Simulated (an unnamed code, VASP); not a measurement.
# Two plane-wave programs on BSbH2

```
B Sb H
1.0
     3.80626    0.00000    0.00000
    -1.90313    3.29632    0.00000
     0.00000    0.00000   32.00000
B Sb H
1 1 2
Direct
  0.33333 0.66667 0.50932
  0.66667 0.33333 0.49003
  0.33333 0.66667 0.54705
  0.66667 0.33333 0.43641
```

Change from the starting cell: biaxial strain +0.020, atoms relaxed.

Alike in both runs: functional PBE; dispersion D3(BJ); k mesh 9 × 9 × 1; occupations gaussian, width 0.02 eV; no spin polarisation.

The unnamed code relaxed the structure, and its values are those at the end. VASP's run is a single point on that final structure, the one shown.

|  | VASP | unnamed code |
| --- | --- | --- |
| version | VASP 6.6.1 | unnamed code |
| potentials or method | VASP PAW PBE potentials, release 64 (B, Sb_d_GW, H) | scalar-relativistic, plane waves, PAW |
| plane-wave cutoff (eV) | 420 | 420 |
| valence electrons in the cell | 20 | 20 |

|  | VASP | unnamed code | unnamed code less VASP |
| --- | --- | --- | --- |
| gap on the k mesh at the Fermi level (eV) | 2.37 | 2.37 | -0.003 |
| least direct gap on the mesh (eV) | 2.37 | 2.37 | -0.003 |
| rms of the force components (eV/Å) | 0.010 | 0.002 | -0.0077 |

The unnamed code's warnings: stress scf threshold loose.

Neither program's run includes spin-orbit coupling.
